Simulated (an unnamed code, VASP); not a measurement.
# One calculation of Ba2MgB2, two programs

```
Ba Mg B
1.0
    -2.20852    2.20852    5.42613
     2.20852   -2.20852    5.42613
     2.20852    2.20852   -5.42613
Ba Mg B
2 1 2
Direct
  0.75000 0.25000 0.50000
  0.25000 0.75000 0.50000
  0.00000 0.00000 0.00000
  0.38800 0.38800 0.00000
  0.61200 0.61200 0.00000
```

Alike in both runs: task single point; functional PBE; k mesh 6 × 6 × 6; occupations gaussian, width 0.1 eV; no spin polarisation.

|  | VASP | unnamed code |
| --- | --- | --- |
| version | VASP 6.6.1 | unnamed code |
| potentials or method | VASP PAW PBE potentials, release 64 (Ba_sv, Mg_sv, B_h) | scalar-relativistic, plane waves, PAW |
| plane-wave cutoff (eV) | 1230 | 420 |
| valence electrons in the cell | 36 | 36 |

The unnamed code gave:

| Property | Result |
| --- | --- |
| gap on the k mesh at the Fermi level (eV) | none |
| pressure (GPa) | 12.1 |
| traceless stress, the component that is largest in VASP (GPa) | -8.63 |
| rms of the force components (eV/Å) | 1.430 |

Q: Estimate VASP's values.

A: gap on the k mesh at the Fermi level (eV): none; pressure (GPa): 14.9; traceless stress, the component that is largest in VASP (GPa): -9.78; rms of the force components (eV/Å): 1.515.

Atom by atom the forces differ by 0.084 eV/Å (rms over components). A gap of «none» marks a metal or a gap that the smearing closes.

Spin-orbit coupling is off throughout.

Cost of the runs:

- unnamed code: 6.8 s of wall time on 1 thread of an Arm Neoverse V1, started by `dft run input.yaml --threads 1 --pin off --max-ram 2560MiB --backend cpu --events-out ev --progress --plain --runs-dir out`.

Each run was timed once on a shared host, so it is rough. A run may also have computed things that aren't shown. The unnamed code was a development build. These times show the scale of the cost.
